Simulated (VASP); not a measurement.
The system is TaN.

```xyz
2
Lattice="0.0000 2.1790 2.1790 2.1790 0.0000 2.1790 2.1790 2.1790 0.0000" Properties=species:S:1:pos:R:3 pbc="T T T"
Ta    2.1790    2.1790    2.1790
N     0.0000    0.0000    0.0000
```

| Quantity | Value |
| --- | --- |
| Program | VASP 6.6.1 |
| Task | relaxation of volume and atoms at fixed shape |
| Functional | PBE |
| Dispersion | D4 |
| Potentials or basis | VASP PAW PBE potentials, release 64 (Ta_pv, N) |
| Cutoff | 600 eV |
| k mesh | 15 × 15 × 15 |
| Occupations | methfessel-paxton, width 0.1 eV |
| Spin | no spin polarisation |

At the start: pressure 9.7 GPa; volume 10.35 Å³/atom.

Problem. How do energy, volume and symmetry change on relaxing?

Solution. Over 4 steps the energy falls by 8.3 meV/atom and the volume is 10.63 Å³/atom (+2.7 %); space group Fm-3m (No. 225, to 0.1 Å) before and after.

The path:
```csv
step,energy change (eV),largest force (eV/Å),pressure (GPa),volume (Å³)
1,0.0000,0.0000,9.72,20.69
2,0.0682,0.0000,-18.64,22.63
3,-0.0166,0.0000,-0.20,21.27
4,-0.0166,0.0000,-0.01,21.25
```

Final structure:
```cif
data_structure
_symmetry_space_group_name_H-M 'P 1'
_symmetry_Int_Tables_number 1
_cell_length_a 3.1092
_cell_length_b 3.1092
_cell_length_c 3.1092
_cell_angle_alpha 60.000
_cell_angle_beta 60.000
_cell_angle_gamma 60.000
_cell_volume 21.25
loop_
_atom_site_label
_atom_site_type_symbol
_atom_site_fract_x
_atom_site_fract_y
_atom_site_fract_z
_atom_site_occupancy
Ta1 Ta 0.50000 0.50000 0.50000 1
N1 N 0.00000 0.00000 0.00000 1
```

Caveat: the highest band is partly filled, so the run has too few bands.

The PBE+D4 cell relaxation behind this (2 atoms in its input) took 1.9 min (wall time) on one MPI rank of Intel Xeon 8481C. The command was `mpirun -np 1 vasp_std > vasp.out`. The host was shared with other jobs, which can slow a run.
